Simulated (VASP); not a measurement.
**AlB5P6: single point with PBE**

Crystal: AlB5P6.

```
Al B P
1.0
     3.29343    0.00000    0.00000
    -1.64672    2.85219    0.00000
     0.00000    0.00000   16.63371
Al B P
1 5 6
Direct
  0.00000 0.00000 0.49621
  0.00000 0.00000 0.99935
  0.33333 0.66667 0.84213
  0.66667 0.33333 0.68548
  0.33333 0.66667 0.31377
  0.66667 0.33333 0.15649
  0.00000 0.00000 0.88076
  0.33333 0.66667 0.72348
  0.66667 0.33333 0.56689
  0.00000 0.00000 0.35254
  0.33333 0.66667 0.19500
  0.66667 0.33333 0.03791
```

```
Program                : VASP 6.6.1
Task                   : single point
Functional             : PBE
Potentials or basis    : VASP PAW PBE potentials, release 64 (Al, B, P)
Cutoff                 : 500 eV
k mesh                 : 12 × 12 × 4
Occupations            : gaussian, width 0.1 eV
Spin                   : no spin polarisation
Dipole correction      : no
Further INCAR settings : ALGO = Normal; EDIFF = 1e-06; NBANDS = 36
```

The pressure is -0.2 GPa, the largest force is 0.010 eV/Å and the band gap on the k mesh is zero (bands 24 and 25 overlap by 0.45 eV).

Forces in eV/Å, atoms in the order of the input:
```
Al   0.000  0.000  0.010
B    0.000  0.000 -0.001
B    0.000  0.000 -0.001
B    0.000  0.000 -0.009
B    0.000  0.000  0.000
B    0.000  0.000 -0.002
P    0.000  0.000  0.002
P    0.000  0.000  0.001
P    0.000  0.000 -0.010
P    0.000  0.000  0.006
P    0.000  0.000  0.002
P    0.000  0.000  0.002
```

Levels at points of the mesh, in eV from the Fermi level:
```csv
k point,band 21,band 22,band 23,band 24,band 25,band 26,band 27,band 28
"(0.00, 0.00, 0.00)",-1.45,-1.31,0.32,0.32,1.37,2.01,2.16,2.19
"(0.50, 0.00, 0.00)",-3.71,-3.11,-2.84,-1.46,-0.13,0.32,0.65,1.04
"(0.00, 0.00, 0.50)",-1.45,-1.45,0.31,0.31,1.58,2.01,2.17,2.26
"(0.50, 0.00, 0.50)",-3.49,-3.28,-3.09,-1.47,0.07,0.42,0.59,1.24
```

It took 11 min on 1 thread of Intel Xeon 8259CL, on a shared host, peak memory 0.45 GiB.

Caveat: semilocal functionals underestimate gaps, and a narrow one can read as zero.
